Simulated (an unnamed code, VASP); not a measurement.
# Au: VASP beside the unnamed code

```
Au
1.0
     2.72193    0.00000    0.00000
    -1.36097    2.35726    0.00000
     0.00000    0.00000    4.79058
Au
2
Direct
  0.33333 0.66667 0.75000
  0.66667 0.33333 0.25000
```

Change from the starting cell: strain -0.050 along x and y, +0.000 along z, atoms carried along.

Alike in both runs: task single point; functional PBEsol; k mesh 24 × 24 × 12; occupations gaussian, width 0.15 eV; no spin polarisation.

|  | VASP | unnamed code |
| --- | --- | --- |
| version | VASP 6.6.1 | unnamed code |
| potentials or method | VASP PAW PBE potentials, release 64 (Au) | scalar-relativistic, plane waves, PAW |
| plane-wave cutoff (eV) | 520 | 420 |
| valence electrons in the cell | 22 | 38 |

```csv
,VASP,unnamed code,unnamed code less VASP
gap on the k mesh at the Fermi level (eV),none,none,-
pressure (GPa),24.7,25.0,+0.32
"traceless stress, the component that is largest in VASP (GPa)",-7.03,-7.06,-0.027
```

VASP's potentials were made for PBE, not for PBEsol. A gap of «none» marks a metal or a gap that the smearing closes. VASP's potentials hold 22 valence electrons a cell and the unnamed code's 38, so a difference there can come from the potentials and not from the codes.

Spin-orbit coupling is off throughout.

Time and hardware:

- unnamed code: 3 s of wall time on 2 threads of an Intel Xeon 6975P-C (Granite Rapids), started by `dft run input.yaml --threads 2 --pin off --max-ram 5120MiB --backend cpu --events-out ev --progress --plain --runs-dir out`.

Each run was timed once on a shared host, so it is rough. A run may also have computed things that aren't shown. The unnamed code was a development build. These times show the scale of the cost.
